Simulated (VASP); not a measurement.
HfTe2, 6 atoms in the cell. The cell holds a slab with vacuum, 6 atoms: a = 3.905 Å, b = 3.905 Å, c = 24.680 Å, α = 90.00°, β = 90.00°, γ = 120.00°.  This cell differs from its parent crystal: layers slid over each other.

* Program: VASP 6.6.1
* Task: single point
* Functional: PBE
* Dispersion: D3(BJ)
* Potentials or basis: VASP PAW PBE potentials, release 64 (Hf_pv, Te)
* Cutoff: 400 eV
* k mesh: 9 × 9 × 1
* Occupations: gaussian, width 0.1 eV
* Spin: no spin polarisation
* Dipole correction: yes
* Further INCAR settings: ALGO = Normal; EDIFF = 1e-06; NBANDS = 31; NELMDL = -8

Potentials or basis: VASP PAW PBE potentials, release 64 (Hf_pv, Te).

Run with:

```bash
$ cat potpaw_PBE.64/Hf_pv/POTCAR potpaw_PBE.64/Te/POTCAR > POTCAR
$ mpirun -np 1 vasp_std > vasp.out
```

Hardware: 1 thread of Intel(R) Xeon(R) Platinum 8488C (Sapphire Rapids), with other jobs on the host.

**Question.** How long does it take, and how much memory?

**Answer.** It took 6.9 min on 1 thread of Intel(R) Xeon(R) Platinum 8488C (Sapphire Rapids) (shared host), peak memory 0.43 GiB. Counts: scf iterations 25, k points 25.
